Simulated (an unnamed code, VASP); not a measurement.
**Two plane-wave programs on Sc**

POSCAR

```
Sc
1.0
    3.3280716152      0.0000000000      0.0000000000
   -1.6640358076      2.8821945644      0.0000000000
    0.0000000000      0.0000000000      5.2121495536
Sc
2
Direct
    0.3333333333      0.6666666667      0.2500000000
    0.6666666667      0.3333333333      0.7500000000
```

The input INCAR.step1:

```
SYSTEM = Sc
PREC = Accurate
ENCUT = 520
ISMEAR = 0
SIGMA = 1.0
LREAL = .FALSE.
LASPH = .TRUE.
NELM = 60
NBANDS = 18
GGA = PE
ALGO = Normal
EDIFF = 1E-4
LWAVE = .TRUE.
LCHARG = .FALSE.
```

Contents of INCAR.step2:

```
SYSTEM = Sc
PREC = Accurate
ENCUT = 520
EDIFF = 1E-7
ISMEAR = 0
SIGMA = 1.0
LREAL = .FALSE.
LASPH = .TRUE.
NELM = 60
ALGO = Normal
ISIF = 2
LWAVE = .FALSE.
LCHARG = .FALSE.
METAGGA = R2SCAN
LMIXTAU = .TRUE.
NBANDS = 18
ISTART = 1
```

File KPOINTS:

```
Automatic mesh
0
G
  11 11 6
  0 0 0
```

Input for the unnamed code:

```yaml
crystal:
  lattice:
    - [3.3280716152, 0.0, 0.0]
    - [-1.6640358076, 2.8821945644, 0.0]
    - [0.0, 0.0, 5.2121495536]
  atoms:
    - { symbol: Sc, position: [0.3333333333, 0.6666666667, 0.25] }
    - { symbol: Sc, position: [0.6666666667, 0.3333333333, 0.75] }
hamiltonian:
  xc: r2scan
  pseudopotentials:
    kind: paw
    paw:
      Sc: "pseudopotentials/Sc.paw"
basis:
  ecutwfc: 500
  fft_grid_basis: typed
kpoints:
  mp_grid: { grid: [11, 11, 6], shift: [0, 0, 0] }
magnetization:
  spin_polarized: false
scf:
  occupations: { method: gaussian, width: 1.0 }
  lower_state_search: "off"
output:
  stress: true
  write_density: true
  write_potential: true
  elf: true
  volumetric_format: npy
```

Alike in both runs: task single point; functional r2SCAN; k mesh 11 × 11 × 6; occupations gaussian, width 1 eV; no spin polarisation.

|  | VASP | unnamed code |
| --- | --- | --- |
| version | VASP 6.6.1 | unnamed code |
| potentials or method | VASP PAW PBE potentials, release 64 (Sc_sv) | plane waves (500 eV) with PAW, scalar-relativistic |
| plane-wave cutoff (eV) | 520 | 500 |
| valence electrons in the cell | 22 | 22 |

|  | VASP | unnamed code | unnamed code less VASP |
| --- | --- | --- | --- |
| pressure (GPa) | 1.8 | 1.6 | -0.19 |
| traceless stress, the component that is largest in VASP (GPa) | 0.99 | 0.99 | -0.008 |

VASP's potentials were made for PBE, not for r2SCAN.

How long it took:

- unnamed code: 4 s of wall time on 2 threads of an Arm Neoverse V2, started by `dft run input.yaml --threads 2 --pin off --max-ram 5120MiB --backend cpu --events-out ev --progress --plain --runs-dir out`.

Each time is that of a single run on a shared host, so it is rough. A run may also have computed things that aren't shown. The unnamed code was a development build. These times show the scale of the cost.
